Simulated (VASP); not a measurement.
# TaN (Fm-3m) in VASP: relaxation of cell and atoms with PBEsol

Aim: the relaxation of cell and atoms of TaN with PBEsol.

Program: VASP 6.6.1. These are calculated values, not measurements. Logs are shortened: lines on timing, memory, paths and dates and some standing lists are left out, and cuts for length are marked.

**1. The cell of the first run**

The structure is cubic, space group Fm-3m (No. 225). Conventional cell: a = 4.390 Å, b = 4.390 Å, c = 4.390 Å, α = 90.00°, β = 90.00°, γ = 90.00°. Ta (site symmetry m-3m) has 6 N at 2.19 Å within 2.9 Å. N (site symmetry m-3m) has 6 Ta at 2.19 Å within 2.9 Å.

**2. Relaxation of cell and atoms, PBEsol**

Contents of INCAR:

```
SYSTEM = TaN
  ALGO = Normal
  EDIFF = 1E-7
  EDIFFG = -0.002
  ENCUT = 600
  GGA = PS
  GGA_COMPAT = .False.
  IBRION = 2
  ISIF = 3
  ISMEAR = 0
  LASPH = .True.
  LCHARG = .False.
  LREAL = .False.
  LWAVE = .False.
  NELM = 120
  NELMIN = 4
  NSW = 100
  PREC = Accurate
  SIGMA = 0.1
```

Contents of KPOINTS:

```
k-points
0
Gamma
  16 16 16
  0 0 0
```

Contents of POSCAR:

```
TaN
1.0
    0.0000000000      2.1950000000      2.1950000000
    2.1950000000      0.0000000000      2.1950000000
    2.1950000000      2.1950000000      0.0000000000
Ta N
1 1
Direct
    0.0000000000      0.0000000000      0.0000000000
    0.5000000000      0.5000000000      0.5000000000
```

Potentials or basis: VASP PAW PBE potentials, release 64 (Ta_pv, N).

Launch:

```console
cat potpaw_PBE.64/Ta_pv/POTCAR potpaw_PBE.64/N/POTCAR > POTCAR
mpirun -np 1 vasp_std > vasp.out
```

OUTCAR:

```text
SYSTEM = TaN
   EDIFF = 1E-7
   EDIFFG = -0.002
   ENCUT = 600
   GGA = PS
   IBRION = 2
   ISIF = 3
   ISMEAR = 0
   LASPH = .True.
   LREAL = .False.
   NELM = 120
   NELMIN = 4
   NSW = 100
   PREC = Accurate

 ion  position               nearest neighbor table
   1  0.000  0.000  0.000-   2 2.19   2 2.19   2 2.19   2 2.19   2 2.19   2 2.19
   2  0.500  0.500  0.500-   1 2.19   1 2.19   1 2.19   1 2.19   1 2.19   1 2.19

  LATTYP: Found a face centered cubic cell.
 ALAT       =     4.3900000000

  Lattice vectors:

 A1 = (   0.0000000000,   2.1950000000,   2.1950000000)
 A2 = (   2.1950000000,   0.0000000000,   2.1950000000)
 A3 = (   2.1950000000,   2.1950000000,   0.0000000000)

Analysis of symmetry for initial positions (statically):
=====================================================================
 Subroutine PRICEL returns:
 Original cell was already a primitive cell.

 Routine SETGRP: Setting up the symmetry group for a
 face centered cubic supercell.

 Subroutine GETGRP returns: Found 48 space group operations
 (whereof 48 operations were pure point group operations)
 out of a pool of 48 trial point group operations.

The static configuration has the point symmetry O_h .

Analysis of symmetry for dynamics (positions and initial velocities):
=====================================================================
 Subroutine PRICEL returns:
 Original cell was already a primitive cell.

 Routine SETGRP: Setting up the symmetry group for a
 face centered cubic supercell.

 Subroutine GETGRP returns: Found 48 space group operations
 (whereof 48 operations were pure point group operations)
 out of a pool of 48 trial point group operations.

The dynamic configuration has the point symmetry O_h .

 Subroutine INISYM returns: Found 48 space group operations
 (whereof 48 operations are pure point group operations),
 and found     1 'primitive' translations

----------------------------------------------------------------------------------------

                                     Primitive cell

  volume of cell :      21.1511

  direct lattice vectors                    reciprocal lattice vectors
     0.000000000  2.195000000  2.195000000    -0.227790433  0.227790433  0.227790433
     2.195000000  0.000000000  2.195000000     0.227790433 -0.227790433  0.227790433
     2.195000000  2.195000000  0.000000000     0.227790433  0.227790433 -0.227790433

  length of vectors
     3.104198769  3.104198769  3.104198769     0.394544603  0.394544603  0.394544603

  position of ions in fractional coordinates (direct lattice)
     0.000000000  0.000000000  0.000000000
     0.500000000  0.500000000  0.500000000

  ion indices of the primitive-cell ions
   primitive index   ion index
                 1           1
                 2           2

----------------------------------------------------------------------------------------

 KPOINTS: k-points

Automatic generation of k-mesh.
 Grid dimensions read from file:
 generate k-points for:   16   16   16

 Generating k-lattice:

  Cartesian coordinates                     Fractional coordinates (reciprocal lattice)
    -0.014236902  0.014236902  0.014236902     0.062500000  0.000000000  0.000000000
     0.014236902 -0.014236902  0.014236902     0.000000000  0.062500000  0.000000000
     0.014236902  0.014236902 -0.014236902     0.000000000  0.000000000  0.062500000

  Length of vectors
     0.024659038  0.024659038  0.024659038

  Shift w.r.t. Gamma in fractional coordinates (k-lattice)
     0.000000000  0.000000000  0.000000000

 Subroutine IBZKPT returns following result:
 ===========================================

 Found    145 irreducible k-points:

 Following reciprocal coordinates:
            Coordinates               Weight
  0.000000  0.000000  0.000000      1.000000
  0.062500  0.000000  0.000000      8.000000
  0.125000  0.000000  0.000000      8.000000
  0.187500  0.000000  0.000000      8.000000
  0.250000  0.000000  0.000000      8.000000
  0.312500  0.000000  0.000000      8.000000
[... 16 lines left out ...]
 -0.125000  0.062500  0.000000     24.000000
 -0.062500  0.062500  0.000000     12.000000
 [... further k-points ...]
   k-points           NKPTS =    145   k-points in BZ     NKDIM =    145   number of bands    NBANDS=     12
   number of dos      NEDOS =    301   number of ions     NIONS =      2
   total plane-waves  NPLWV =  21952
   dimension x,y,z NGX =    28 NGY =   28 NGZ =   28
   dimension x,y,z NGXF=    56 NGYF=   56 NGZF=   56
   ions per type =               1   1
   NGX,Y,Z   is equivalent  to a cutoff of  15.00, 15.00, 15.00 a.u.
   NGXF,Y,Z  is equivalent  to a cutoff of  29.99, 29.99, 29.99 a.u.
 SYSTEM =  TaN
   PREC   = accura    normal or accurate (medium, high low for compatibility)
   ISTART =      0    job   : 0-new  1-cont  2-samecut
   ICHARG =      2    charge: 1-file 2-atom 10-const
   ISPIN  =      1    spin polarized calculation?
   LNONCOLLINEAR =      F non collinear calculations
   LSORBIT =      F    spin-orbit coupling
   LASPH  =      T    aspherical Exc in radial PAW
   ENCUT  =  600.0 eV  44.10 Ry    6.64 a.u.   6.20  6.20  6.20*2*pi/ulx,y,z
   NELM   =    120;   NELMIN=  4; NELMDL= -5     # of ELM steps
   EDIFF  = 0.1E-06   stopping-criterion for ELM
   LREAL  =      F    real-space projection
   EDIFFG = -.2E-02   stopping-criterion for IOM
   NSW    =    100    number of steps for IOM
   IBRION =      2    ionic relax: 0-MD 1-quasi-New 2-CG
   NFREE  =      1    steps in history (QN), initial steepest desc. (CG)
   ISIF   =      3    stress and relaxation
   ISYM   =      2    0-nonsym 1-usesym 2-fastsym
   POTIM  = 0.5000    time-step for ionic-motion
   TEBEG  =    0.0;   TEEND  =   0.0 temperature during run
   PSTRESS=    0.0 pullay stress
   NELECT =      16.0000    total number of electrons
   NUPDOWN=      -1.0000    fix difference up-down
   EMIN   =  10.00;   EMAX   =-10.00  energy-range for DOS
   EFERMI =   0.00;   METHOD = LEGACY
   ISMEAR =     0;   SIGMA  =   0.10  broadening in eV -4-tet -1-fermi 0-gaus
   EFERMI_NEDOS =   21; number of points for ismear=-14 and -15
   IALGO  =     38    algorithm
   IMIX   =      4    mixing-type and parameters
     AMIX     =   0.40;   BMIX     =  1.00
     AMIX_MAG =   1.60;   BMIX_MAG =  1.00
  volume/ion in A,a.u.               =      10.58        71.37
  Fermi-wavevector in a.u.,A,eV,Ry     =   1.491662  2.818832 30.273701  2.225054
  Thomas-Fermi vector in A             =   2.604288
   LORBIT       =      0    0 simple, 1 ext, 2 COOP (PROOUT), +10 PAW based schemes
   GGA     = PS    functional components
   LHFCALC =     F    Hartree Fock is set to
   AEXX    =    0.0000 exact exchange contribution
   IVDW    =     0    specifies the selected vdW correction
   LEPSILON=     F    determine dielectric tensor
   LRPA    =     F    only Hartree local field effects (RPA)
 conjugate gradient relaxation of ions
 non-spin polarized calculation
 Gauss-broadening in eV      SIGMA  =   0.10
  energy-cutoff  :      600.00
  volume of cell :       21.15
 maximum number of plane-waves:       725
 NGX is ok and might be reduce to    28

--------------------------------------- Ionic step        1  -------------------------------------------

 number of electron      16.0000000 magnetization

 Free energy of the ion-electron system (eV)
  ---------------------------------------------------
  ext. energy  EPLUGINS =         0.00000000
  ---------------------------------------------------
  free energy    TOTEN  =       -23.21272530 eV

  energy without entropy =      -23.20704827  energy(sigma->0) =      -23.20988679

------------------------ aborting loop because EDIFF is reached ----------------------------------------

  FORCE on cell =-STRESS in cart. coord.  units (eV):
  Direction    XX          YY          ZZ          XY          YZ          ZX
  --------------------------------------------------------------------------------------
  -------------------------------------------------------------------------------------
  Total       -0.3363499     -0.3363499     -0.3363499     -0.0000000      0.0000000      0.0000000
  in kB      -25.4781724    -25.4781724    -25.4781724     -0.0000000      0.0000000      0.0000000
  external PRESSURE =     -25.4781724 kB  Pullay stress =       0.0000000 kB

 VOLUME and BASIS-vectors are now :
 -----------------------------------------------------------------------------
  energy-cutoff  :      600.00
  volume of cell :       21.15
      direct lattice vectors                 reciprocal lattice vectors
     0.000000000  2.195000000  2.195000000    -0.227790433  0.227790433  0.227790433
     2.195000000  0.000000000  2.195000000     0.227790433 -0.227790433  0.227790433
     2.195000000  2.195000000  0.000000000     0.227790433  0.227790433 -0.227790433
[... 37 lines left out ...]
 POSITION                                       TOTAL-FORCE (eV/Angst)
 -----------------------------------------------------------------------------------
      2.17719      4.35438      2.17719         0.000000     -0.000000     -0.000000
      2.17719      2.17719      2.17719        -0.000000      0.000000      0.000000
 -----------------------------------------------------------------------------------
    total drift:                                0.000000      0.000000      0.000000

  FREE ENERGIE OF THE ION-ELECTRON SYSTEM (eV)
  ---------------------------------------------------
  free  energy   TOTEN  =       -23.2069159928 eV

  energy  without entropy=      -23.2013825108  energy(sigma->0) =      -23.20414925

--------------------------------------- Ionic step        3  -------------------------------------------

 number of electron      16.0000000 magnetization

 Free energy of the ion-electron system (eV)
  ---------------------------------------------------
  ext. energy  EPLUGINS =         0.00000000
  ---------------------------------------------------
  free energy    TOTEN  =       -23.21394813 eV

  energy without entropy =      -23.20831353  energy(sigma->0) =      -23.21113083

 E-fermi :   9.5086     XC(G=0): -13.6582

 val. band max:        9.5014215150   @ k =  -0.2500   0.3750   0.1250
 cond. band min:       9.5155770493   @ k =  -0.3125   0.3125   0.1250
 fundamental gap:      0.0141555343
 Fermi energy:         9.5085784659

 k-point     1 :       0.0000    0.0000    0.0000
  band No.  band energies     occupation
      1     -26.1618      2.00000
      2     -26.1618      2.00000
      3     -26.1618      2.00000
      4      -9.3931      2.00000
      5       5.6882      2.00000
      6       5.6882      2.00000
      7       5.6882      2.00000
      8       7.3549      2.00000
      9       7.3549      2.00000
     10       7.3549      2.00000
     11       9.5476      0.58143
     12       9.5476      0.58143

 k-point     2 :       0.0625    0.0000    0.0000
  band No.  band energies     occupation
      1     -26.1992      2.00000
      2     -26.1652      2.00000
      3     -26.1652      2.00000
      4      -9.2943      2.00000
      5       5.1639      2.00000
      6       5.3339      2.00000
      7       5.3339      2.00000
      8       7.5174      2.00000
      9       7.5174      2.00000
     10       7.5934      2.00000
     11       9.9532      0.00000
     12       9.9532      0.00000
[... 316 lines left out ...]
 k-point    24 :      -0.0625    0.0625    0.0000
  band No.  band energies     occupation
      1     -26.2508      2.00000
      2     -26.1852      2.00000
      3     -26.1640      2.00000
      4      -9.1354      2.00000
      5       4.4552      2.00000
      6       4.7706      2.00000
      7       5.1200      2.00000
      8       7.5328      2.00000
      9       7.7674      2.00000
     10       8.0770      2.00000
     11       9.9866      0.00000
     12      10.8651      0.00000

 [... further k-points ...]

------------------------ aborting loop because EDIFF is reached ----------------------------------------

  FORCE on cell =-STRESS in cart. coord.  units (eV):
  Direction    XX          YY          ZZ          XY          YZ          ZX
  --------------------------------------------------------------------------------------
  -------------------------------------------------------------------------------------
  Total        0.0001351      0.0001351      0.0001351      0.0000000     -0.0000000      0.0000000
  in kB        0.0103089      0.0103089      0.0103089      0.0000000     -0.0000000      0.0000000
  external PRESSURE =       0.0103089 kB  Pullay stress =       0.0000000 kB

 VOLUME and BASIS-vectors are now :
 -----------------------------------------------------------------------------
  energy-cutoff  :      600.00
  volume of cell :       21.00
      direct lattice vectors                 reciprocal lattice vectors
     0.000000000  2.189735196  2.189735196    -0.228338112  0.228338112  0.228338112
     2.189735196  0.000000000  2.189735196     0.228338112 -0.228338112  0.228338112
     2.189735196  2.189735196  0.000000000     0.228338112  0.228338112 -0.228338112

 POSITION                                       TOTAL-FORCE (eV/Angst)
 -----------------------------------------------------------------------------------
      0.00000      0.00000      0.00000         0.000000     -0.000000     -0.000000
      2.18974      2.18974      2.18974         0.000000      0.000000      0.000000
 -----------------------------------------------------------------------------------
    total drift:                                0.000000      0.000000      0.000000

  FREE ENERGIE OF THE ION-ELECTRON SYSTEM (eV)
  ---------------------------------------------------
  free  energy   TOTEN  =       -23.2139481312 eV

  energy  without entropy=      -23.2083135272  energy(sigma->0) =      -23.21113083

 reached required accuracy - stopping structural energy minimisation
```

It took 1.7 min on 1 thread of Intel Xeon 8481C, shared host; peak memory 0.21 GiB.

Results:

- Free energy: -23.2139 eV
- Relaxed volume: 10.50 Å³/atom
- Relaxed cell: a = 3.097 Å, b = 3.097 Å, c = 3.097 Å, α = 60.00°, β = 60.00°, γ = 60.00°
- Space group after relaxing (to 0.1 Å): Fm-3m (No. 225)
- Energy gained by relaxing: 0.6 meV/atom
- Ionic steps: 3
- Pressure after relaxing: 0.0 GPa
- Band gap on the k mesh: zero (bands 8 and 9 overlap by 4.11 eV)

Step by step:
```csv
step,energy change (eV),largest force (eV/Å),pressure (GPa),volume (Å³)
1,0.0000,0.0000,-2.55,21.15
2,0.0058,0.0000,6.40,20.64
3,-0.0012,0.0000,0.00,21.00
```

Final structure:
```yaml
crystal:
  lattice:
    - [0.00000, 2.18974, 2.18974]
    - [2.18974, 0.00000, 2.18974]
    - [2.18974, 2.18974, 0.00000]
  atoms:
    - { symbol: Ta, position: [0.00000, 0.00000, 0.00000] }
    - { symbol: N, position: [0.50000, 0.50000, 0.50000] }
```

Caveat: the highest band is partly filled, so the run has too few bands; the PAW data sets were made with another functional, which shifts forces and pressure a little; spin-orbit coupling is left out, which moves the levels of the heavy elements.
